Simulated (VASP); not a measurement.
Set up this calculation in VASP 6.6.1, as the native input.

```yaml
Task: relaxation of shape and atoms at fixed volume
Functional: PBEsol
Potentials_or_basis: VASP PAW PBE potentials, release 64 (Ra_sv, S)
Cutoff: 600 eV
k_mesh: 4 × 4 × 4
Occupations: gaussian, width 0.05 eV
Spin: no spin polarisation
Dipole_correction: no
Further_INCAR_settings: ALGO = Normal; EDIFF = 1e-06; IBRION = 2; EDIFFG = -0.04; NSW = 60; ISIF = 4
```

The structure of RaS lies in POSCAR:

```
RaS
1.0
    2.3520175216     -6.2152904086      0.0000000000
    2.3520175216      6.2152904086      0.0000000000
    0.0000000000      0.0000000000      4.6351693095
Ra S
2 2
Direct
    0.8547500000      0.1452500000      0.2500000000
    0.1452500000      0.8547500000      0.7500000000
    0.5640000000      0.4360000000      0.2500000000
    0.4360000000      0.5640000000      0.7500000000
```

One way to write it, as run:

INCAR

```
PREC     = Accurate       # precision mode
ENCUT    = 600            # plane-wave cutoff, eV
EDIFF    = 1E-6           # SCF threshold, eV
ISMEAR   = 0              # smearing method
SIGMA    = 0.05           # smearing width, eV
LREAL    = False          # projectors in reciprocal space
LASPH    = True           # aspherical terms in the spheres
NELM     = 100            # most SCF steps
ALGO     = Normal         # electronic algorithm
ISIF     = 4              # what is computed and relaxed
LWAVE    = False          # write WAVECAR
LCHARG   = False          # write CHGCAR
GGA      = PS             # functional
IBRION   = 2              # ionic algorithm
NSW      = 60             # ionic steps
EDIFFG   = -0.04          # ionic threshold
```

KPOINTS

```
Automatic mesh
0
Gamma
  4 4 4
```

Potentials or basis: VASP PAW PBE potentials, release 64 (Ra_sv, S).

Command:

```bash
$ cat potpaw_PBE.64/Ra_sv/POTCAR potpaw_PBE.64/S/POTCAR > POTCAR
$ mpirun -np 1 vasp_std > vasp.out
```

It gave:

| Item | Value |
| --- | --- |
| Energy gained by relaxing | 655.3 meV/atom |
| Ionic steps | 18 |
| Pressure after relaxing | -1.8 GPa |
| Largest force after relaxing | 0.032 eV/Å |
| Band gap on the k mesh | 2.24 eV |

Caveat: the PAW data sets were made with another functional, which shifts forces and pressure a little; spin-orbit coupling is left out, which moves the levels of the heavy elements.

Wall time 16 min on 1 thread of Intel(R) Xeon(R) Platinum 8559C (Emerald Rapids) (shared host), peak memory 0.38 GiB.
